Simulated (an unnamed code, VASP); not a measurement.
One calculation of AlN, two programs

The input POSCAR:

```
AlN
1.0
    3.1130000000      0.0000000000      0.0000000000
   -1.5565000000      2.6959370820      0.0000000000
    0.0000000000      0.0000000000      4.9810000000
Al N
2 2
Direct
    0.3333333333      0.6666666667      0.0000000000
    0.6666666667      0.3333333333      0.5000000000
    0.3333333333      0.6666666667      0.3800000000
    0.6666666667      0.3333333333      0.8800000000
```

File INCAR.step1:

```
ALGO = Normal
EDIFF = 1E-4
ENCUT = 600
GGA = PE
ISMEAR = -1
LASPH = T
LCHARG = F
LREAL = F
LWAVE = T
NELM = 60
PREC = Accurate
SIGMA = 0.1
```

INCAR.step2

```
ALGO = Normal
EDIFF = 1E-6
EDIFFG = -0.002
ENCUT = 600
IBRION = 2
ISIF = 3
ISMEAR = -1
ISTART = 1
LASPH = T
LCHARG = F
LMIXTAU = T
LREAL = F
LWAVE = F
METAGGA = R2SCAN
NELM = 60
NSW = 100
PREC = Accurate
SIGMA = 0.1
```

Contents of KPOINTS:

```
k-points
0
Gamma
  14 14 8
```

Input for the unnamed code:

```yaml
crystal:
  lattice:
    - [3.11300000001, 0.0, 0.0]
    - [-1.5565, 2.69593708199, 0.0]
    - [0.0, 0.0, 4.981]
  atoms:
    - { symbol: Al, position: [0.333333333333, 0.666666666667, 0.0] }
    - { symbol: Al, position: [0.666666666667, 0.333333333333, 0.5] }
    - { symbol: "N", position: [0.333333333333, 0.666666666667, 0.38] }
    - { symbol: "N", position: [0.666666666667, 0.333333333333, 0.88] }
kpoints:
  mp_grid: { grid: [14, 14, 8] }
scf:
  occupations: { method: fermi_dirac, width: 0.1 }
hamiltonian:
  xc: r2scan
  pseudopotentials: { kind: paw }
relax:
  f_tol: 0.002
  max_steps: 80
  cell: {}
output:
  forces: true
  stress: true
```

Alike in both runs: task relaxation of cell and atoms; functional r2SCAN; k mesh 14 × 14 × 8; occupations fermi-dirac, width 0.1 eV; no spin polarisation.

|  | VASP | unnamed code |
| --- | --- | --- |
| version | VASP 6.6.1 | unnamed code |
| potentials or method | VASP PAW PBE potentials, release 64 (Al, N) | PAW with the unnamed code's default frozen-core files, scalar-relativistic |
| plane-wave cutoff (eV) | 600 | 500 |
| valence electrons in the cell | 16 | 16 |

```csv
,VASP,unnamed code,unnamed code less VASP
relaxed volume (Å³/atom),10.39,10.40,+0.016
relaxed length of the cell vector where the two differ most in proportion (Å),4.976,4.979,+0.0028
```

VASP's potentials were made for PBE, not for r2SCAN.

Cost of the runs:

|  | unnamed code | VASP |
| --- | --- | --- |
| wall time | 19 s | not given |
| run on | 2 threads | 1 core |
| processor | AMD EPYC 7R43 (Zen 3) | Intel Xeon Platinum 8259CL (Skylake/Cascade Lake) |
| launch command | `dft run input.yaml --threads 2 --pin off --max-ram 6144MiB --backend cpu --events-out ev --progress --plain --runs-dir out` | `mpirun -np 1 vasp_std > vasp.out` |

Each time is that of a single run on a shared host, so it is rough. The unnamed code's time covers its whole relaxation, of 5 steps. The unnamed code was a development build. These times show the scale of the cost.
